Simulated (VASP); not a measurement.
# Ni (Fd-3m) in VASP: notebook

Runs on Ni. Level: BLYP. Tasks: single point.

Program: VASP 6.6.1. These are calculated values, not measurements. Logs are shortened: lines on timing, memory, paths and dates and some standing lists are left out, and cuts for length are marked.

**1. The cell of the first run**

It takes space group Fd-3m (No. 227, cubic). Conventional cell: a = 5.325 Å, b = 5.325 Å, c = 5.325 Å, α = 90.00°, β = 90.00°, γ = 90.00°. Ni (site symmetry -43m) has 4 Ni at 2.31 Å within 3.0 Å.

This isn't the form of Ni at room conditions, which is fcc.

**2. Single point, BLYP, collinear spin, ferromagnetic start (18.87 Å³/atom)**

Contents of INCAR:

```
AGGAC = 1.0
AGGAX = 1.0
ALDAC = 0.0
ALDAX = 1.0
ALGO = Normal
EDIFF = 1E-7
ENCUT = 520
GGA = B5
ISIF = 2
ISMEAR = -1
ISPIN = 2
LASPH = True
LCHARG = False
LMAXMIX = 4
LORBIT = 11
LREAL = False
LWAVE = False
MAGMOM = 0.824 0.824
NBANDS = 21
NELM = 150
PREC = Accurate
SIGMA = 0.05
```

Contents of KPOINTS:

```
k-points
0
Gamma
  12 12 12
```

Contents of POSCAR:

```
Ni
1.0
    0.0000000000      2.6623281995      2.6623281995
    2.6623281995      0.0000000000      2.6623281995
    2.6623281995      2.6623281995      0.0000000000
Ni
2
Direct
    0.1250000000      0.1250000000      0.1250000000
    0.8750000000      0.8750000000      0.8750000000
```

Potentials or basis: VASP PAW PBE potentials, release 64 (Ni).

Command:

```
> cat potpaw_PBE.64/Ni/POTCAR > POTCAR
> mpirun -np 1 vasp_std > vasp.out
```

OUTCAR:

```text
EDIFF = 1E-7
   ENCUT = 520
   GGA = B5
   ISIF = 2
   ISMEAR = -1
   ISPIN = 2
   LASPH = True
   LORBIT = 11
   LREAL = False
   NELM = 150
   PREC = Accurate

 ion  position               nearest neighbor table
   1  0.125  0.125  0.125-   2 2.31   2 2.31   2 2.31   2 2.31
   2  0.875  0.875  0.875-   1 2.31   1 2.31   1 2.31   1 2.31

  LATTYP: Found a face centered cubic cell.
 ALAT       =     5.3246563990

  Lattice vectors:

 A1 = (   0.0000000000,   2.6623281995,   2.6623281995)
 A2 = (   2.6623281995,   0.0000000000,   2.6623281995)
 A3 = (   2.6623281995,   2.6623281995,   0.0000000000)

Analysis of symmetry for initial positions (statically):
=====================================================================
 Subroutine PRICEL returns:
 Original cell was already a primitive cell.

 Routine SETGRP: Setting up the symmetry group for a
 face centered cubic supercell.

 Subroutine GETGRP returns: Found 48 space group operations
 (whereof 12 operations were pure point group operations)
 out of a pool of 48 trial point group operations.

The static configuration has the point symmetry D_3d.
 The point group associated with its full space group is O_h .

Analysis of symmetry for dynamics (positions and initial velocities):
=====================================================================
 Subroutine PRICEL returns:
 Original cell was already a primitive cell.

 Routine SETGRP: Setting up the symmetry group for a
 face centered cubic supercell.

 Subroutine GETGRP returns: Found 48 space group operations
 (whereof 12 operations were pure point group operations)
 out of a pool of 48 trial point group operations.

The dynamic configuration has the point symmetry D_3d.
 The point group associated with its full space group is O_h .

Analysis of structural, dynamic, and magnetic symmetry:
=====================================================================
 Subroutine PRICEL returns:
 Original cell was already a primitive cell.

 Routine SETGRP: Setting up the symmetry group for a
 face centered cubic supercell.

 Subroutine GETGRP returns: Found 48 space group operations
 (whereof 12 operations were pure point group operations)
 out of a pool of 48 trial point group operations.

The overall configuration has the point symmetry D_3d.
 The point group associated with its full space group is O_h .

 Subroutine INISYM returns: Found 48 space group operations
 (whereof 12 operations are pure point group operations),
[... 115 lines left out ...]
     AMIX     =   0.40;   BMIX     =  1.00
     AMIX_MAG =   1.60;   BMIX_MAG =  1.00
  volume/ion in A,a.u.               =      18.87       127.34
  Fermi-wavevector in a.u.,A,eV,Ry     =   1.324789  2.503487 23.879106  1.755065
  Thomas-Fermi vector in A             =   2.454297
   LORBIT       =     11    0 simple, 1 ext, 2 COOP (PROOUT), +10 PAW based schemes
   GGA     = B5    functional components
   LHFCALC =     F    Hartree Fock is set to
   AEXX    =    0.0000 exact exchange contribution
   IVDW    =     0    specifies the selected vdW correction
   LEPSILON=     F    determine dielectric tensor
   LRPA    =     F    only Hartree local field effects (RPA)
 spin polarized calculation
  energy-cutoff  :      520.00
  volume of cell :       37.74
 maximum number of plane-waves:      1036
   NGX = 13   NGY = 13   NGZ = 13

 number of electron      19.9999981 magnetization       1.5639510

 Free energy of the ion-electron system (eV)
  ---------------------------------------------------
  ext. energy  EPLUGINS =         0.00000000
  ---------------------------------------------------
  free energy    TOTEN  =        -7.47215005 eV

  energy without entropy =       -7.43478605  energy(sigma->0) =       -7.45346805

 E-fermi :   3.9296     XC(G=0):  -9.4253

 val. band max:        3.9279165703   @ k =   0.5000   0.1667   0.0000
 cond. band min:       3.9314740980   @ k =   0.4167   0.0000   0.0000
 fundamental gap:      0.0035575277
 Fermi energy:         3.9296129619

 spin component 1

 k-point     1 :       0.0000    0.0000    0.0000
  band No.  band energies     occupation
      1      -1.9024      1.00000
      2       1.1797      1.00000
      3       1.1797      1.00000
      4       1.1797      1.00000
      5       1.1899      1.00000
      6       1.1899      1.00000
[... 565 lines left out ...]
     20      21.9779      0.00000
     21      22.7465      0.00000

 [... further k-points ...]

 spin component 2

 k-point     1 :       0.0000    0.0000    0.0000
  band No.  band energies     occupation
      1      -1.8810      1.00000
      2       1.8759      1.00000
      3       1.8759      1.00000
      4       1.9256      1.00000
      5       1.9256      1.00000
      6       1.9256      1.00000
[... 565 lines left out ...]
     20      22.0449      0.00000
     21      22.8148      0.00000

 [... further k-points ...]

------------------------ aborting loop because EDIFF is reached ----------------------------------------

  FORCE on cell =-STRESS in cart. coord.  units (eV):
  Direction    XX          YY          ZZ          XY          YZ          ZX
  --------------------------------------------------------------------------------------
  -------------------------------------------------------------------------------------
  Total       -1.1338582     -1.1338582     -1.1338582     -0.0000000      0.0000000      0.0000000
  in kB      -48.1342890    -48.1342890    -48.1342890     -0.0000000      0.0000000      0.0000000
  external PRESSURE =     -48.1342890 kB  Pullay stress =       0.0000000 kB

 VOLUME and BASIS-vectors are now :
 -----------------------------------------------------------------------------
  energy-cutoff  :      520.00
  volume of cell :       37.74
      direct lattice vectors                 reciprocal lattice vectors
     0.000000000  2.662328200  2.662328200    -0.187805546  0.187805546  0.187805546
     2.662328200  0.000000000  2.662328200     0.187805546 -0.187805546  0.187805546
     2.662328200  2.662328200  0.000000000     0.187805546  0.187805546 -0.187805546

 POSITION                                       TOTAL-FORCE (eV/Angst)
 -----------------------------------------------------------------------------------
      0.66558      0.66558      0.66558         0.000000      0.000000      0.000000
      4.65907      4.65907      4.65907        -0.000000     -0.000000     -0.000000
 -----------------------------------------------------------------------------------
    total drift:                                0.000000      0.000000     -0.000000

  FREE ENERGIE OF THE ION-ELECTRON SYSTEM (eV)
  ---------------------------------------------------
  free  energy   TOTEN  =        -7.4721500528 eV

  energy  without entropy=       -7.4347860483  energy(sigma->0) =       -7.45346805

 total charge

# of ion       s       p       d       tot
------------------------------------------
    1        0.511   0.270   8.335   9.116
    2        0.511   0.270   8.335   9.116
--------------------------------------------------
tot          1.022   0.540  16.669  18.231

 magnetization (x)

# of ion       s       p       d       tot
------------------------------------------
    1       -0.012  -0.015   0.821   0.793
    2       -0.012  -0.015   0.821   0.793
--------------------------------------------------
tot         -0.025  -0.031   1.641   1.586
```

OSZICAR:

```text
N       E                     dE             d eps       ncg     rms          rms(c)
DAV:   1     0.104750972564E+03    0.10475E+03   -0.86463E+03  6064   0.114E+03
DAV:   2    -0.285302199910E+01   -0.10760E+03   -0.98885E+02  6138   0.218E+02
DAV:   3    -0.863959937645E+01   -0.57866E+01   -0.55570E+01  7068   0.612E+01
DAV:   4    -0.871661724934E+01   -0.77018E-01   -0.76968E-01  6821   0.693E+00
DAV:   5    -0.871873407067E+01   -0.21168E-02   -0.21168E-02  7082   0.108E+00    0.111E+01
DAV:   6    -0.887810228542E+01   -0.15937E+00   -0.11814E+01  6966   0.556E+01    0.126E+01
DAV:   7    -0.747609801452E+01    0.14020E+01   -0.44064E+00  7011   0.285E+01    0.188E+00
DAV:   8    -0.747790020473E+01   -0.18022E-02   -0.32971E-02  6637   0.145E+00    0.110E+00
DAV:   9    -0.747293240460E+01    0.49678E-02   -0.41781E-03  8192   0.793E-01    0.399E-01
DAV:  10    -0.747207316406E+01    0.85924E-03   -0.15190E-03  8296   0.515E-01    0.100E-01
DAV:  11    -0.747214812504E+01   -0.74961E-04   -0.17303E-04  6617   0.119E-01    0.533E-02
DAV:  12    -0.747215375374E+01   -0.56287E-05   -0.11418E-05  6496   0.300E-02    0.277E-02
DAV:  13    -0.747215072579E+01    0.30280E-05   -0.45242E-06  7386   0.214E-02    0.936E-03
DAV:  14    -0.747214995535E+01    0.77043E-06   -0.10477E-06  6579   0.820E-03    0.339E-03
DAV:  15    -0.747215005276E+01   -0.97414E-07   -0.52822E-08  5116   0.225E-03
   1 F= -.74721501E+01 E0= -.74534681E+01  d E =-.373640E-01  mag=     1.5638
```

Wall time 2.7 min (1 thread of Intel Xeon 8259CL, shared host); peak memory 0.22 GiB.

Results:

| Property | Result |
| --- | --- |
| Free energy | -7.4722 eV |
| Pressure | -4.8 GPa |
| Net moment | 1.56 μB per cell |
| Site moments | Ni +0.79 μB |
| Valence electrons inside the program's atomic spheres | Ni 9.12 |

Levels at points of the mesh, in eV from the Fermi level:
Spin up:
```csv
k point,band 7,band 8,band 9,band 10,band 11,band 12,band 13,band 14,band 15,band 16
"(0.00, 0.00, 0.00)",-1.56,-1.56,-1.56,-0.77,-0.77,10.52,10.52,10.52,11.25,11.25
"(0.50, 0.00, 0.00)",-1.28,-1.28,-0.98,-0.91,-0.91,0.14,7.69,7.69,11.84,11.84
"(0.50, 0.50, 0.00)",-1.71,-1.71,-0.81,-0.81,0.79,0.79,4.24,4.24,8.71,8.71
```
Spin down:
| k point | band 5 | band 6 | band 7 | band 8 | band 9 | band 10 | band 11 | band 12 | band 13 | band 14 |
| --- | --- | --- | --- | --- | --- | --- | --- | --- | --- | --- |
| (0.00, 0.00, 0.00) | -2.00 | -2.00 | -0.73 | -0.73 | -0.73 | 0.06 | 0.06 | 10.68 | 10.68 | 10.68 |
| (0.50, 0.00, 0.00) | -1.94 | -1.94 | -0.97 | -0.50 | -0.50 | -0.02 | -0.02 | 0.86 | 7.79 | 7.79 |
| (0.50, 0.50, 0.00) | -1.78 | -1.78 | -0.95 | -0.95 | 0.11 | 0.11 | 1.27 | 1.27 | 4.26 | 4.26 |

Caveat: the cell stands under tension; the PAW data sets were made with another functional, which shifts forces and pressure a little.

**3. Single point, BLYP, collinear spin, ferromagnetic start (19.57 Å³/atom)**

This run uses another cell than the first one, of 19.57 Å³/atom.

Contents of INCAR:

```
SYSTEM = Ni
PREC     = Accurate       ! precision mode
ENCUT    = 520            ! plane-wave cutoff, eV
EDIFF    = 1E-6           ! SCF threshold, eV
ISMEAR   = -1             ! smearing method
SIGMA    = 0.05           ! smearing width, eV
LREAL    = .False.        ! projectors in reciprocal space
LASPH    = .True.         ! aspherical terms in the spheres
NELM     = 150            ! most SCF steps
ALGO     = Normal         ! electronic algorithm
ISIF     = 2              ! what is computed and relaxed
LWAVE    = .False.        ! write WAVECAR
LCHARG   = .True.         ! write CHGCAR
ISPIN    = 2              ! spin polarisation
MAGMOM   = 0.824 0.824    ! initial moments
LORBIT   = 11             ! projections on sites
LMAXMIX  = 4              ! l up to which the mixer works
GGA      = B5             ! functional
ALDAX    = 1.0          
AGGAX    = 1.0          
AGGAC    = 1.0          
ALDAC    = 0.0          
LELF     = .True.         ! ELF
LVHAR    = .True.       
NBANDS   = 21             ! bands
```

Contents of KPOINTS:

```
regular mesh
0
Gamma
  12 12 12
  0 0 0
```

Contents of POSCAR:

```
Ni
1.0
    0.0000000000      2.6947988167      2.6947988167
    2.6947988167      0.0000000000      2.6947988167
    2.6947988167      2.6947988167      0.0000000000
Ni
2
Direct
    0.1250000000      0.1250000000      0.1250000000
    0.8750000000      0.8750000000      0.8750000000
```

Potentials or basis: VASP PAW PBE potentials, release 64 (Ni).

Command:

```
> cat potpaw_PBE.64/Ni/POTCAR > POTCAR
> mpirun -np 1 vasp_std > vasp.out
```

Run time: 3 min. Hardware: 1 thread of Intel Xeon 8259CL, shared host; peak memory 0.22 GiB.

It converged, with:

```
Free energy                                           : -7.4230 eV
Pressure                                              : -6.5 GPa
Net moment                                            : 1.58 μB per cell
Site moments                                          : Ni +0.80 μB
Valence electrons inside the program's atomic spheres : Ni 9.08
```

Levels at points of the mesh, in eV from the Fermi level:
Spin up:
```
           k point  band 7  band 8  band 9  band 10  band 11  band 12  band 13  band 14  band 15  band 16
(0.00, 0.00, 0.00)   -1.53   -1.53   -1.53    -0.78    -0.78    10.22    10.22    10.22    11.00    11.00
(0.50, 0.00, 0.00)   -1.26   -1.26   -0.92    -0.92    -0.90     0.08     7.49     7.49    11.61    11.61
(0.50, 0.50, 0.00)   -1.67   -1.67   -0.82    -0.82     0.74     0.74     4.18     4.18     8.52     8.52
```
Spin down:
| k point | band 5 | band 6 | band 7 | band 8 | band 9 | band 10 | band 11 | band 12 | band 13 | band 14 |
| --- | --- | --- | --- | --- | --- | --- | --- | --- | --- | --- |
| (0.00, 0.00, 0.00) | -1.91 | -1.91 | -0.69 | -0.69 | -0.69 | 0.05 | 0.05 | 10.38 | 10.38 | 10.38 |
| (0.50, 0.00, 0.00) | -1.84 | -1.84 | -0.89 | -0.48 | -0.48 | -0.01 | -0.01 | 0.82 | 7.59 | 7.59 |
| (0.50, 0.50, 0.00) | -1.72 | -1.72 | -0.91 | -0.91 | 0.11 | 0.11 | 1.22 | 1.22 | 4.20 | 4.20 |

Caveat: the cell stands under tension; the PAW data sets were made with another functional, which shifts forces and pressure a little.

**4. Single point, BLYP**

This run uses another cell than the first one, of 17.43 Å³/atom.

Contents of INCAR:

```
SYSTEM = Ni
AGGAC = 1.0
AGGAX = 1.0
ALDAC = 0.0
ALDAX = 1.0
ALGO = Normal
EDIFF = 1E-6
ENCUT = 520
GGA = B5
ISIF = 2
ISMEAR = -1
LASPH = .TRUE.
LCHARG = .FALSE.
LREAL = .FALSE.
LWAVE = .FALSE.
NBANDS = 17
NELM = 60
PREC = Accurate
SIGMA = 0.1
```

Contents of KPOINTS:

```
k-points
0
G
  11 11 11
  0 0 0
```

Contents of POSCAR:

```
Ni
1.0
    0.0000000000      2.5930166304      2.5930166304
    2.5930166304      0.0000000000      2.5930166304
    2.5930166304      2.5930166304      0.0000000000
Ni
2
Direct
    0.1250000000      0.1250000000      0.1250000000
    0.8750000000      0.8750000000      0.8750000000
```

Command:

```
> cat potpaw_PBE.64/Ni/POTCAR > POTCAR
> mpirun -np 1 vasp_std > vasp.out
```

It took 41 s on 1 thread of Intel Xeon 8259CL, shared host; peak memory 0.17 GiB.

Results (log left out):

| Property | Result |
| --- | --- |
| Free energy | -7.4499 eV |
| Pressure | 0.1 GPa |
| Band gap on the k mesh | zero (bands 10 and 11 overlap by 0.27 eV) |

Levels at points of the mesh, in eV from the Fermi level:
| k point | band 8 | band 9 | band 10 | band 11 | band 12 | band 13 |
| --- | --- | --- | --- | --- | --- | --- |
| (0.00, 0.00, 0.00) | -1.00 | -1.00 | -0.10 | -0.10 | 11.47 | 11.47 |

Caveat: the PAW data sets were made with another functional, which shifts forces and pressure a little; the run has no spin polarisation.

**5. The runs side by side**

| spin | cell | k mesh | smearing | gap on the mesh (eV) | pressure (GPa) | moment (μB) |
| --- | --- | --- | --- | --- | --- | --- |
| collinear, ferromagnetic start | a = 3.765 Å, angles 60.0°, 2 atoms | 12 × 12 × 12 | fermi-dirac 0.05 eV | none | -4.8 | 1.56 |
| collinear, ferromagnetic start | a = 3.811 Å, angles 60.0°, 2 atoms | 12 × 12 × 12 | fermi-dirac 0.05 eV | none | -6.5 | 1.58 |
| off | a = 3.667 Å, angles 60.0°, 2 atoms | 11 × 11 × 11 | fermi-dirac 0.1 eV | none | 0.1 | - |

Alike in all rows: task single point; level BLYP; potentials or basis VASP PAW PBE potentials, release 64 (Ni); cutoff (eV) 520.

Caveats: the PAW data sets were made with another functional, which shifts forces and pressure a little; the cell stands under tension (at least some runs).

Total energies depend on the potentials used, so only differences within one code and one set of settings carry meaning.
